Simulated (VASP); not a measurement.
# Pt (Fm-3m) in VASP: notebook

The runs below take Pt through single point, with r2SCAN.

Everything below comes from runs of VASP 6.6.1. Logs are shortened: lines on timing, memory, paths and dates and some standing lists are left out, and cuts for length are marked.

## 1. The cell of the first run

It takes space group Fm-3m (No. 225, cubic). Conventional cell: a = 3.941 Å, b = 3.941 Å, c = 3.941 Å, α = 90.00°, β = 90.00°, γ = 90.00°. Pt (site symmetry m-3m) has 12 Pt at 2.79 Å within 3.7 Å.

## 2. Single point, r2SCAN

The input, POSCAR:

```
Pt
1.0
    0.0000000000      1.9704472315      1.9704472315
    1.9704472315      0.0000000000      1.9704472315
    1.9704472315      1.9704472315      0.0000000000
Pt
1
Direct
    0.0000000000      0.0000000000      0.0000000000
```

The input, INCAR.step1:

```
SYSTEM = Pt
PREC     = Accurate       ! precision mode
ENCUT    = 550            ! plane-wave cutoff, eV
ISMEAR   = -1             ! smearing method
SIGMA    = 0.1            ! smearing width, eV
LREAL    = .False.        ! projectors in reciprocal space
LASPH    = .True.         ! aspherical terms in the spheres
NELM     = 120            ! most SCF steps
NBANDS   = 11             ! bands
GGA      = PE             ! functional
ALGO     = Normal         ! electronic algorithm
EDIFF    = 1E-5           ! SCF threshold, eV
LWAVE    = .True.         ! write WAVECAR
LCHARG   = .False.        ! write CHGCAR
GGA_COMPAT= .False.
```

The input, INCAR.step2:

```
SYSTEM = Pt
PREC     = Accurate       ! precision mode
ENCUT    = 550            ! plane-wave cutoff, eV
EDIFF    = 1E-6           ! SCF threshold, eV
ISMEAR   = -1             ! smearing method
SIGMA    = 0.1            ! smearing width, eV
LREAL    = .False.        ! projectors in reciprocal space
LASPH    = .True.         ! aspherical terms in the spheres
NELM     = 120            ! most SCF steps
ALGO     = Normal         ! electronic algorithm
ISIF     = 2              ! what is computed and relaxed
LWAVE    = .False.        ! write WAVECAR
LCHARG   = .False.        ! write CHGCAR
METAGGA  = R2SCAN         ! meta-GGA
LMIXTAU  = .True.       
NBANDS   = 11             ! bands
ISTART   = 1            
GGA_COMPAT= .False.
```

The input, KPOINTS:

```
regular mesh
0
Gamma
  22 22 22
  0 0 0
```

Potentials or basis: VASP PAW PBE potentials, release 64 (Pt).

The run is started by

```sh
cat potpaw_PBE.64/Pt/POTCAR > POTCAR
cp INCAR.step1 INCAR
mpirun -np 1 vasp_std > vasp.out
cp INCAR.step2 INCAR
mpirun -np 1 vasp_std > vasp.out
```

OUTCAR:

```text
SYSTEM = Pt
   PREC = Accurate
   ENCUT = 550
   EDIFF = 1E-6
   ISMEAR = -1
   LREAL = .False.
   LASPH = .True.
   NELM = 120
   ISIF = 2
   METAGGA = R2SCAN
   ISTART = 1

 ion  position               nearest neighbor table
   1  0.000  0.000  0.000-

  LATTYP: Found a face centered cubic cell.
 ALAT       =     3.9408944630

  Lattice vectors:

 A1 = (   0.0000000000,   1.9704472315,   1.9704472315)
 A2 = (   1.9704472315,   0.0000000000,   1.9704472315)
 A3 = (   1.9704472315,   1.9704472315,   0.0000000000)

Analysis of symmetry for initial positions (statically):
=====================================================================
 Subroutine PRICEL returns:
 Original cell was already a primitive cell.

 Routine SETGRP: Setting up the symmetry group for a
 face centered cubic supercell.

 Subroutine GETGRP returns: Found 48 space group operations
 (whereof 48 operations were pure point group operations)
 out of a pool of 48 trial point group operations.

The static configuration has the point symmetry O_h .

Analysis of symmetry for dynamics (positions and initial velocities):
=====================================================================
 Subroutine PRICEL returns:
 Original cell was already a primitive cell.

 Routine SETGRP: Setting up the symmetry group for a
 face centered cubic supercell.

 Subroutine GETGRP returns: Found 48 space group operations
 (whereof 48 operations were pure point group operations)
 out of a pool of 48 trial point group operations.

The dynamic configuration has the point symmetry O_h .

 Subroutine INISYM returns: Found 48 space group operations
 (whereof 48 operations are pure point group operations),
 and found     1 'primitive' translations

----------------------------------------------------------------------------------------

                                     Primitive cell

  volume of cell :      15.3012

  direct lattice vectors                    reciprocal lattice vectors
     0.000000000  1.970447231  1.970447231    -0.253749500  0.253749500  0.253749500
     1.970447231  0.000000000  1.970447231     0.253749500 -0.253749500  0.253749500
     1.970447231  1.970447231  0.000000000     0.253749500  0.253749500 -0.253749500

  length of vectors
     2.786633199  2.786633199  2.786633199     0.439507027  0.439507027  0.439507027

  position of ions in fractional coordinates (direct lattice)
     0.000000000  0.000000000  0.000000000

  ion indices of the primitive-cell ions
   primitive index   ion index
                 1           1

----------------------------------------------------------------------------------------

 KPOINTS: regular mesh

Automatic generation of k-mesh.
 Grid dimensions read from file:
 generate k-points for:   22   22   22

 Generating k-lattice:

  Cartesian coordinates                     Fractional coordinates (reciprocal lattice)
    -0.011534068  0.011534068  0.011534068     0.045454545  0.000000000  0.000000000
     0.011534068 -0.011534068  0.011534068     0.000000000  0.045454545  0.000000000
     0.011534068  0.011534068 -0.011534068     0.000000000  0.000000000  0.045454545

  Length of vectors
     0.019977592  0.019977592  0.019977592

  Shift w.r.t. Gamma in fractional coordinates (k-lattice)
     0.000000000  0.000000000  0.000000000

 Subroutine IBZKPT returns following result:
 ===========================================

 Found    328 irreducible k-points:

 Following reciprocal coordinates:
            Coordinates               Weight
  0.000000  0.000000  0.000000      1.000000
  0.045455  0.000000  0.000000      8.000000
  0.090909  0.000000  0.000000      8.000000
  0.136364  0.000000  0.000000      8.000000
  0.181818  0.000000  0.000000      8.000000
  0.227273  0.000000  0.000000      8.000000
[... 16 lines left out ...]
  0.500000  0.045455  0.000000     24.000000
 -0.454545  0.045455  0.000000     24.000000
 [... further k-points ...]
   k-points           NKPTS =    328   k-points in BZ     NKDIM =    328   number of bands    NBANDS=     11
   number of dos      NEDOS =    301   number of ions     NIONS =      1
   total plane-waves  NPLWV =  13824
   dimension x,y,z NGX =    24 NGY =   24 NGZ =   24
   dimension x,y,z NGXF=    48 NGYF=   48 NGZF=   48
   ions per type =               1
   NGX,Y,Z   is equivalent  to a cutoff of  14.32, 14.32, 14.32 a.u.
   NGXF,Y,Z  is equivalent  to a cutoff of  28.64, 28.64, 28.64 a.u.
 SYSTEM =  Pt
   PREC   = accura    normal or accurate (medium, high low for compatibility)
   ISTART =      1    job   : 0-new  1-cont  2-samecut
   ICHARG =      0    charge: 1-file 2-atom 10-const
   ISPIN  =      1    spin polarized calculation?
   LNONCOLLINEAR =      F non collinear calculations
   LSORBIT =      F    spin-orbit coupling
   LASPH  =      T    aspherical Exc in radial PAW
   ENCUT  =  550.0 eV  40.42 Ry    6.36 a.u.   5.33  5.33  5.33*2*pi/ulx,y,z
   NELM   =    120;   NELMIN=  2; NELMDL=  0     # of ELM steps
   EDIFF  = 0.1E-05   stopping-criterion for ELM
   LREAL  =      F    real-space projection
   EDIFFG = 0.1E-04   stopping-criterion for IOM
   NSW    =      0    number of steps for IOM
   IBRION =     -1    ionic relax: 0-MD 1-quasi-New 2-CG
   NFREE  =      0    steps in history (QN), initial steepest desc. (CG)
   ISIF   =      2    stress and relaxation
   ISYM   =      2    0-nonsym 1-usesym 2-fastsym
   POTIM  = 0.5000    time-step for ionic-motion
   TEBEG  =    0.0;   TEEND  =   0.0 temperature during run
   PSTRESS=    0.0 pullay stress
   NELECT =      10.0000    total number of electrons
   NUPDOWN=      -1.0000    fix difference up-down
   EMIN   =  10.00;   EMAX   =-10.00  energy-range for DOS
   EFERMI =   0.00;   METHOD = LEGACY
   ISMEAR =    -1;   SIGMA  =   0.10  broadening in eV -4-tet -1-fermi 0-gaus
   EFERMI_NEDOS =   21; number of points for ismear=-14 and -15
   IALGO  =     38    algorithm
   IMIX   =      4    mixing-type and parameters
     AMIX     =   0.40;   BMIX     =  1.00
     AMIX_MAG =   1.60;   BMIX_MAG =  1.00
  volume/ion in A,a.u.               =      15.30       103.26
  Fermi-wavevector in a.u.,A,eV,Ry     =   1.420692  2.684719 27.461545  2.018367
  Thomas-Fermi vector in A             =   2.541581
   LORBIT       =      0    0 simple, 1 ext, 2 COOP (PROOUT), +10 PAW based schemes
   METAGGA = R2SCAN    functional components
   LHFCALC =     F    Hartree Fock is set to
   AEXX    =    0.0000 exact exchange contribution
   IVDW    =     0    specifies the selected vdW correction
   LEPSILON=     F    determine dielectric tensor
   LRPA    =     F    only Hartree local field effects (RPA)
 non-spin polarized calculation
  energy-cutoff  :      550.00
  volume of cell :       15.30
 maximum number of plane-waves:       464
 NGX is ok and might be reduce to    24

 number of electron      10.0000001 magnetization

 Free energy of the ion-electron system (eV)
  ---------------------------------------------------
  ext. energy  EPLUGINS =         0.00000000
  ---------------------------------------------------
  free energy    TOTEN  =       -51.52965546 eV

  energy without entropy =      -51.47773116  energy(sigma->0) =      -51.50369331

 E-fermi :  10.7437     XC(G=0): -14.5323

 val. band max:       10.7309837169   @ k =  -0.3182   0.3636   0.1818
 cond. band min:      10.7440091819   @ k =  -0.4545   0.2273   0.0455
 fundamental gap:      0.0130254650
 Fermi energy:        10.7437199621

 k-point     1 :       0.0000    0.0000    0.0000
  band No.  band energies     occupation
      1       0.4110      2.00000
      2       6.9151      2.00000
      3       6.9151      2.00000
      4       6.9151      2.00000
      5       9.0285      2.00000
      6       9.0285      2.00000
      7      26.2611      0.00000
      8      31.3463      0.00000
      9      31.3463      0.00000
     10      31.3463      0.00000
     11      37.1645      0.00000

 k-point     2 :       0.0455    0.0000    0.0000
  band No.  band energies     occupation
      1       0.4968      2.00000
      2       6.8769      2.00000
      3       6.9494      2.00000
      4       6.9494      2.00000
      5       9.0095      2.00000
      6       9.0095      2.00000
      7      26.3927      0.00000
      8      30.8810      0.00000
      9      31.4749      0.00000
     10      31.4749      0.00000
     11      37.6724      0.00000

 k-point     3 :       0.0909    0.0000    0.0000
  band No.  band energies     occupation
      1       0.7493      2.00000
      2       6.7734      2.00000
      3       7.0438      2.00000
      4       7.0438      2.00000
      5       8.9635      2.00000
      6       8.9635      2.00000
      7      26.7625      0.00000
      8      29.8056      0.00000
      9      31.8523      0.00000
     10      31.8523      0.00000
     11      38.5493      0.00000

 k-point     4 :       0.1364    0.0000    0.0000
  band No.  band energies     occupation
      1       1.1513      2.00000
      2       6.6376      2.00000
      3       7.1691      2.00000
      4       7.1691      2.00000
      5       8.9254      2.00000
      6       8.9254      2.00000
      7      27.2829      0.00000
      8      28.5018      0.00000
      9      32.4525      0.00000
     10      32.4525      0.00000
     11      37.7470      0.00000
[... 239 lines left out ...]
 k-point    22 :       0.4545    0.0455    0.0000
  band No.  band energies     occupation
      1       3.3908      2.00000
      2       6.7982      2.00000
      3       6.9255      2.00000
      4       9.2842      2.00000
      5      10.7136      1.14947
      6      11.0772      0.06877
      7      17.7128      0.00000
      8      26.1802      0.00000
      9      30.5819      0.00000
     10      30.9384      0.00000
     11      39.4025      0.00000

 k-point    23 :       0.5000    0.0455    0.0000
  band No.  band energies     occupation
      1       3.3885      2.00000
      2       6.7657      2.00000
      3       6.8799      2.00000
      4       9.7248      1.99992
      5      10.7685      0.87685
      6      11.5136      0.00091
      7      16.8277      0.00000
      8      26.0315      0.00000
      9      30.4233      0.00000
     10      30.4721      0.00000
     11      39.9517      0.00000

 k-point    24 :      -0.4545    0.0455    0.0000
  band No.  band energies     occupation
      1       3.3900      2.00000
      2       6.7817      2.00000
      3       6.8793      2.00000
      4       9.6703      1.99996
      5      10.6641      1.37815
      6      11.4652      0.00147
      7      17.0251      0.00000
      8      26.0610      0.00000
      9      30.2807      0.00000
     10      30.7501      0.00000
     11      39.7631      0.00000

 [... further k-points ...]

------------------------ aborting loop because EDIFF is reached ----------------------------------------

  FORCE on cell =-STRESS in cart. coord.  units (eV):
  Direction    XX          YY          ZZ          XY          YZ          ZX
  --------------------------------------------------------------------------------------
  -------------------------------------------------------------------------------------
  Total        0.0846931      0.0846931      0.0846931     -0.0000000     -0.0000000      0.0000000
  in kB        8.8681750      8.8681750      8.8681750     -0.0000000     -0.0000000      0.0000000
  external PRESSURE =       8.8681750 kB  Pullay stress =       0.0000000 kB

 VOLUME and BASIS-vectors are now :
 -----------------------------------------------------------------------------
  energy-cutoff  :      550.00
  volume of cell :       15.30
      direct lattice vectors                 reciprocal lattice vectors
     0.000000000  1.970447231  1.970447231    -0.253749500  0.253749500  0.253749500
     1.970447231  0.000000000  1.970447231     0.253749500 -0.253749500  0.253749500
     1.970447231  1.970447231  0.000000000     0.253749500  0.253749500 -0.253749500

 POSITION                                       TOTAL-FORCE (eV/Angst)
 -----------------------------------------------------------------------------------
      0.00000      0.00000      0.00000         0.000000      0.000000      0.000000
 -----------------------------------------------------------------------------------
    total drift:                               -0.000000     -0.000000     -0.000000

  FREE ENERGIE OF THE ION-ELECTRON SYSTEM (eV)
  ---------------------------------------------------
  free  energy   TOTEN  =       -51.5296554588 eV

  energy  without entropy=      -51.4777311558  energy(sigma->0) =      -51.50369331
```

It took 3 min on 1 thread of Intel Xeon (Emerald Rapids), shared host; peak memory 0.2 GiB.

What came out:

```
Free energy            : -51.5297 eV
Pressure               : 0.9 GPa
Band gap on the k mesh : zero (bands 5 and 6 overlap by 2.33 eV)
```

Levels at points of the mesh, in eV from the Fermi level:
| k point | band 3 | band 4 | band 5 | band 6 | band 7 | band 8 |
| --- | --- | --- | --- | --- | --- | --- |
| (0.00, 0.00, 0.00) | -3.83 | -3.83 | -1.72 | -1.72 | 15.52 | 20.60 |
| (0.50, 0.00, 0.00) | -3.92 | -0.25 | 0.02 | 0.02 | 6.04 | 15.16 |
| (0.50, 0.50, 0.00) | -0.06 | 0.51 | 0.51 | 1.97 | 9.18 | 11.97 |

Caveat: the PAW data sets were made with another functional, which shifts forces and pressure a little; spin-orbit coupling is left out, which moves the levels of the heavy elements.

(Part 1 of 3 ends here.)

The gap in the log of VASP goes by the Fermi energy; the results here count the filled bands.